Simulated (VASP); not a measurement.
# Mo (P6/mmm) in VASP: single point with BLYP

Aim: the single point of Mo with BLYP.

All numbers are computed with VASP 6.6.1; they aren't measurements. Logs are shortened: lines on timing, memory, paths and dates and some standing lists are left out, and cuts for length are marked.

## (1) The cell of the first run

Symmetry: P6/mmm, No. 191, hexagonal system. The conventional cell has a = 2.736 Å, b = 2.736 Å, c = 2.555 Å, α = 90.00°, β = 90.00°, γ = 120.00°. Mo (site symmetry 6/mmm) has 8 Mo at 2.56 to 2.74 Å within 3.4 Å.

This isn't the form of Mo at room conditions, which is bcc.

## (2) Single point, BLYP

Contents of INCAR:

```
SYSTEM = Mo
AGGAC = 1.0
AGGAX = 1.0
ALDAC = 0.0
ALDAX = 1.0
ALGO = Normal
EDIFF = 1E-6
ENCUT = 500
GGA = B5
GGA_COMPAT = .FALSE.
ISIF = 2
ISMEAR = 1
LASPH = .TRUE.
LCHARG = .FALSE.
LREAL = .FALSE.
LWAVE = .FALSE.
NBANDS = 13
NELM = 120
PREC = Accurate
SIGMA = 0.1
```

Contents of KPOINTS:

```
k-points
0
G
  14 14 13
  0 0 0
```

Contents of POSCAR:

```
Mo
1.0
    2.7355104000      0.0000000000      0.0000000000
   -1.3677552000      2.3690215000      0.0000000000
    0.0000000000      0.0000000000      2.5551807000
Mo
1
Direct
    0.0000000000      0.0000000000      0.5000000000
```

Potentials or basis: VASP PAW PBE potentials, release 64 (Mo_sv).

Command:

```
> cat potpaw_PBE.64/Mo_sv/POTCAR > POTCAR
> mpirun -np 1 vasp_std > vasp.out
```

OUTCAR:

```text
SYSTEM = Mo
   EDIFF = 1E-6
   ENCUT = 500
   GGA = B5
   ISIF = 2
   ISMEAR = 1
   LASPH = .TRUE.
   LREAL = .FALSE.
   NELM = 120
   PREC = Accurate

 ion  position               nearest neighbor table
   1  0.000  0.000  0.500-

  LATTYP: Found a hexagonal cell.
 ALAT       =     2.7355104000
 C/A-ratio  =     0.9340782254

  Lattice vectors:

 A1 = (   2.7355104000,   0.0000000000,   0.0000000000)
 A2 = (  -1.3677552000,   2.3690215000,   0.0000000000)
 A3 = (   0.0000000000,   0.0000000000,   2.5551807000)

Analysis of symmetry for initial positions (statically):
=====================================================================
 Subroutine PRICEL returns:
 Original cell was already a primitive cell.

 Routine SETGRP: Setting up the symmetry group for a
 hexagonal supercell.

 Subroutine GETGRP returns: Found 24 space group operations
 (whereof 24 operations were pure point group operations)
 out of a pool of 24 trial point group operations.

The static configuration has the point symmetry D_6h.

Analysis of symmetry for dynamics (positions and initial velocities):
=====================================================================
 Subroutine PRICEL returns:
 Original cell was already a primitive cell.

 Routine SETGRP: Setting up the symmetry group for a
 hexagonal supercell.

 Subroutine GETGRP returns: Found 24 space group operations
 (whereof 24 operations were pure point group operations)
 out of a pool of 24 trial point group operations.

The dynamic configuration has the point symmetry D_6h.

 Subroutine INISYM returns: Found 24 space group operations
 (whereof 24 operations are pure point group operations),
 and found     1 'primitive' translations

----------------------------------------------------------------------------------------

                                     Primitive cell

  volume of cell :      16.5588

  direct lattice vectors                    reciprocal lattice vectors
     2.735510400  0.000000000  0.000000000     0.365562492  0.211057603  0.000000000
    -1.367755200  2.369021500  0.000000000     0.000000000  0.422115207  0.000000000
     0.000000000  0.000000000  2.555180700     0.000000000  0.000000000  0.391361754

  length of vectors
     2.735510400  2.735510401  2.555180700     0.422115207  0.422115207  0.391361754

  position of ions in fractional coordinates (direct lattice)
     0.000000000  0.000000000  0.500000000

  ion indices of the primitive-cell ions
   primitive index   ion index
                 1           1

----------------------------------------------------------------------------------------

 KPOINTS: k-points

Automatic generation of k-mesh.
 Grid dimensions read from file:
 generate k-points for:   14   14   13

 Generating k-lattice:

  Cartesian coordinates                     Fractional coordinates (reciprocal lattice)
     0.026111607  0.015075543  0.000000000     0.071428571  0.000000000  0.000000000
     0.000000000  0.030151086  0.000000000     0.000000000  0.071428571  0.000000000
     0.000000000  0.000000000  0.030104750     0.000000000  0.000000000  0.076923077

  Length of vectors
     0.030151086  0.030151086  0.030104750

  Shift w.r.t. Gamma in fractional coordinates (k-lattice)
     0.000000000  0.000000000  0.000000000

 Subroutine IBZKPT returns following result:
 ===========================================

 Found    168 irreducible k-points:

 Following reciprocal coordinates:
            Coordinates               Weight
  0.000000  0.000000  0.000000      1.000000
  0.071429 -0.000000  0.000000      6.000000
  0.142857 -0.000000  0.000000      6.000000
  0.214286  0.000000  0.000000      6.000000
  0.285714 -0.000000  0.000000      6.000000
  0.357143  0.000000  0.000000      6.000000
[... 16 lines left out ...]
  0.285714  0.285714  0.000000      6.000000
  0.357143  0.285714  0.000000      6.000000
 [... further k-points ...]
   k-points           NKPTS =    168   k-points in BZ     NKDIM =    168   number of bands    NBANDS=     13
   number of dos      NEDOS =    301   number of ions     NIONS =      1
   total plane-waves  NPLWV =   8000
   dimension x,y,z NGX =    20 NGY =   20 NGZ =   20
   dimension x,y,z NGXF=    40 NGYF=   40 NGZF=   40
   ions per type =               1
   NGX,Y,Z   is equivalent  to a cutoff of  12.15, 12.15, 13.01 a.u.
   NGXF,Y,Z  is equivalent  to a cutoff of  24.31, 24.31, 26.02 a.u.
 SYSTEM =  Mo
   PREC   = accura    normal or accurate (medium, high low for compatibility)
   ISTART =      0    job   : 0-new  1-cont  2-samecut
   ICHARG =      2    charge: 1-file 2-atom 10-const
   ISPIN  =      1    spin polarized calculation?
   LNONCOLLINEAR =      F non collinear calculations
   LSORBIT =      F    spin-orbit coupling
   LASPH  =      T    aspherical Exc in radial PAW
   ENCUT  =  500.0 eV  36.75 Ry    6.06 a.u.   4.99  4.99  4.66*2*pi/ulx,y,z
   NELM   =    120;   NELMIN=  2; NELMDL= -5     # of ELM steps
   EDIFF  = 0.1E-05   stopping-criterion for ELM
   LREAL  =      F    real-space projection
   EDIFFG = 0.1E-04   stopping-criterion for IOM
   NSW    =      0    number of steps for IOM
   IBRION =     -1    ionic relax: 0-MD 1-quasi-New 2-CG
   NFREE  =      0    steps in history (QN), initial steepest desc. (CG)
   ISIF   =      2    stress and relaxation
   ISYM   =      2    0-nonsym 1-usesym 2-fastsym
   POTIM  = 0.5000    time-step for ionic-motion
   TEBEG  =    0.0;   TEEND  =   0.0 temperature during run
   PSTRESS=    0.0 pullay stress
   NELECT =      14.0000    total number of electrons
   NUPDOWN=      -1.0000    fix difference up-down
   EMIN   =  10.00;   EMAX   =-10.00  energy-range for DOS
   EFERMI =   0.00;   METHOD = LEGACY
   ISMEAR =     1;   SIGMA  =   0.10  broadening in eV -4-tet -1-fermi 0-gaus
   EFERMI_NEDOS =   21; number of points for ismear=-14 and -15
   IALGO  =     38    algorithm
   IMIX   =      4    mixing-type and parameters
     AMIX     =   0.40;   BMIX     =  1.00
     AMIX_MAG =   1.60;   BMIX_MAG =  1.00
  volume/ion in A,a.u.               =      16.56       111.74
  Fermi-wavevector in a.u.,A,eV,Ry     =   1.548013  2.925320 32.604229  2.396343
  Thomas-Fermi vector in A             =   2.653024
   LORBIT       =      0    0 simple, 1 ext, 2 COOP (PROOUT), +10 PAW based schemes
   GGA     = B5    functional components
   LHFCALC =     F    Hartree Fock is set to
   AEXX    =    0.0000 exact exchange contribution
   IVDW    =     0    specifies the selected vdW correction
   LEPSILON=     F    determine dielectric tensor
   LRPA    =     F    only Hartree local field effects (RPA)
 non-spin polarized calculation
 Methfessel and Paxton  Order N= 1 SIGMA  =   0.10
  energy-cutoff  :      500.00
  volume of cell :       16.56
 maximum number of plane-waves:       435
 NGX is ok and might be reduce to    20

 number of electron      14.0000002 magnetization

 Free energy of the ion-electron system (eV)
  ---------------------------------------------------
  ext. energy  EPLUGINS =         0.00000000
  ---------------------------------------------------
  free energy    TOTEN  =        -8.72205070 eV

  energy without entropy =       -8.72199005  energy(sigma->0) =       -8.72203049

 E-fermi :  12.0309     XC(G=0): -12.3244

 val. band max:       12.0252989246   @ k =   0.0714  -0.0000   0.3846
 cond. band min:      12.0320502288   @ k =   0.1429  -0.0000   0.1538
 fundamental gap:      0.0067513042
 Fermi energy:        12.0309339105

 k-point     1 :       0.0000    0.0000    0.0000
  band No.  band energies     occupation
      1     -48.7430      2.00000
      2     -22.1535      2.00000
      3     -22.1535      2.00000
      4     -22.0751      2.00000
      5       5.5407      2.00000
      6       7.7627      2.00000
      7      11.1621      2.00000
      8      11.1621      2.00000
      9      16.1693      0.00000
     10      16.1693      0.00000
     11      25.3325      0.00000
     12      28.0442      0.00000
     13      32.7599      0.00000

 k-point     2 :       0.0714   -0.0000    0.0000
  band No.  band energies     occupation
      1     -48.7319      2.00000
      2     -22.2266      2.00000
      3     -22.1699      2.00000
      4     -22.0675      2.00000
      5       5.7410      2.00000
      6       7.8481      2.00000
      7      10.9716      2.00000
      8      11.3458      2.00000
      9      15.9558      0.00000
     10      16.1340      0.00000
     11      25.7836      0.00000
     12      28.4438      0.00000
     13      31.7053      0.00000

 k-point     3 :       0.1429   -0.0000    0.0000
  band No.  band energies     occupation
      1     -48.7007      2.00000
      2     -22.4284      2.00000
      3     -22.2155      2.00000
      4     -22.0460      2.00000
      5       6.2837      2.00000
      6       8.0902      2.00000
      7      10.5398      2.00000
      8      11.8842      2.05814
      9      15.4103      0.00000
     10      16.0366      0.00000
     11      26.8928      0.00000
     12      29.5228      0.00000
     13      29.8986      0.00000
[... 305 lines left out ...]
 k-point    23 :       0.2857    0.2857    0.0000
  band No.  band energies     occupation
      1     -48.4943      2.00000
      2     -23.2714      2.00000
      3     -22.9174      2.00000
      4     -21.9054      2.00000
      5       9.1044      2.00000
      6       9.5135      2.00000
      7      10.5700      2.00000
      8      13.6267     -0.00000
      9      14.4225      0.00000
     10      18.9808      0.00000
     11      21.3091      0.00000
     12      22.2497      0.00000
     13      31.3203      0.00000

 k-point    24 :       0.3571    0.2857    0.0000
  band No.  band energies     occupation
      1     -48.4871      2.00000
      2     -23.2261      2.00000
      3     -23.0168      2.00000
      4     -21.9005      2.00000
      5       9.1722      2.00000
      6       9.6850      2.00000
      7      10.6150      2.00000
      8      13.7337     -0.00000
      9      14.1977      0.00000
     10      19.8555      0.00000
     11      20.7496      0.00000
     12      21.4422      0.00000
     13      32.0770      0.00000

 [... further k-points ...]
[... 5 lines left out ...]
  --------------------------------------------------------------------------------------
  -------------------------------------------------------------------------------------
  Total        1.5369768      1.5369768      1.1818036      0.0000000      0.0000000     -0.0000000
  in kB      148.7129926    148.7129927    114.3475640      0.0000000      0.0000000     -0.0000000
  external PRESSURE =     137.2578498 kB  Pullay stress =       0.0000000 kB

 VOLUME and BASIS-vectors are now :
 -----------------------------------------------------------------------------
  energy-cutoff  :      500.00
  volume of cell :       16.56
      direct lattice vectors                 reciprocal lattice vectors
     2.735510400  0.000000000  0.000000000     0.365562492  0.211057603  0.000000000
    -1.367755200  2.369021500  0.000000000     0.000000000  0.422115207  0.000000000
     0.000000000  0.000000000  2.555180700     0.000000000  0.000000000  0.391361754

 POSITION                                       TOTAL-FORCE (eV/Angst)
 -----------------------------------------------------------------------------------
      0.00000      0.00000      1.27759         0.000000      0.000000      0.000000
 -----------------------------------------------------------------------------------
    total drift:                                0.000000      0.000000     -0.000000

  FREE ENERGIE OF THE ION-ELECTRON SYSTEM (eV)
  ---------------------------------------------------
  free  energy   TOTEN  =        -8.7220507035 eV

  energy  without entropy=       -8.7219900533  energy(sigma->0) =       -8.72203049
```

Wall time 27 s (1 thread of Intel Xeon 8481C, shared host); peak memory 0.15 GiB.

Results:

```
Free energy            : -8.7221 eV
Pressure               : 13.7 GPa
Band gap on the k mesh : zero (bands 7 and 8 overlap by 1.91 eV)
```

Stress tensor (GPa, compression positive):
```
14.87  0.00  0.00
 0.00 14.87  0.00
 0.00  0.00 11.43
```

Levels at points of the mesh, in eV from the Fermi level:
```tsv
k point	band 4	band 5	band 6	band 7	band 8	band 9	band 10	band 11
(0.00, 0.00, 0.00)	-34.11	-6.49	-4.27	-0.87	-0.87	4.14	4.14	13.30
(0.50, 0.00, 0.00)	-33.95	-4.79	-3.06	1.04	1.41	3.47	4.41	10.26
```

Caveat: the cell stands under pressure; the PAW data sets were made with another functional, which shifts forces and pressure a little.
